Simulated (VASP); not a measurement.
BeS, 2 atoms in the cell. The structure is cubic, space group F-43m (No. 216). Conventional cell: a = 4.869 Å, b = 4.869 Å, c = 4.869 Å, α = 90.00°, β = 90.00°, γ = 90.00°. Be (site symmetry -43m) has 4 S at 2.11 Å within 2.8 Å. Within 2.8 Å of S (site symmetry -43m) lie 4 Be at 2.11 Å. 

* Program: VASP 6.6.1
* Task: G0W0 quasiparticle levels
* Functional: PBE
* Potentials or basis: VASP PAW PBE potentials, release 64 (Be_GW, S_GW)
* Cutoff: 500 eV
* k mesh: 10 × 10 × 10
* Occupations: gaussian, width 0.01 eV
* Spin: no spin polarisation
* Dipole correction: no
* GW scheme: G0W0
* GW iterations: 1
* Cutoff of the response function: 150
* Frequency points: 48
* Empty bands: 38
* Further INCAR settings: ALGO = EVGW0; EDIFF = 1e-08; NBANDS = 42

Potentials or basis: VASP PAW PBE potentials, release 64 (Be_GW, S_GW).

Command:

```bash
$ cat potpaw_PBE.64/Be_GW/POTCAR potpaw_PBE.64/S_GW/POTCAR > POTCAR
$ cp INCAR.step1 INCAR
$ mpirun -np 1 vasp_std > vasp.out
$ cp INCAR.step2 INCAR
$ mpirun -np 1 vasp_std > vasp.out
$ cp INCAR.step3 INCAR
$ mpirun -np 1 vasp_std > vasp.out
```

Hardware: 1 thread of Intel(R) Xeon(R) 6975P-C (Granite Rapids) (shared host).

Estimate the wall time of this run.

It took 20 min on 1 thread of Intel(R) Xeon(R) 6975P-C (Granite Rapids), with other jobs on the host, peak memory 1.2 GiB. Counts: k points 47.
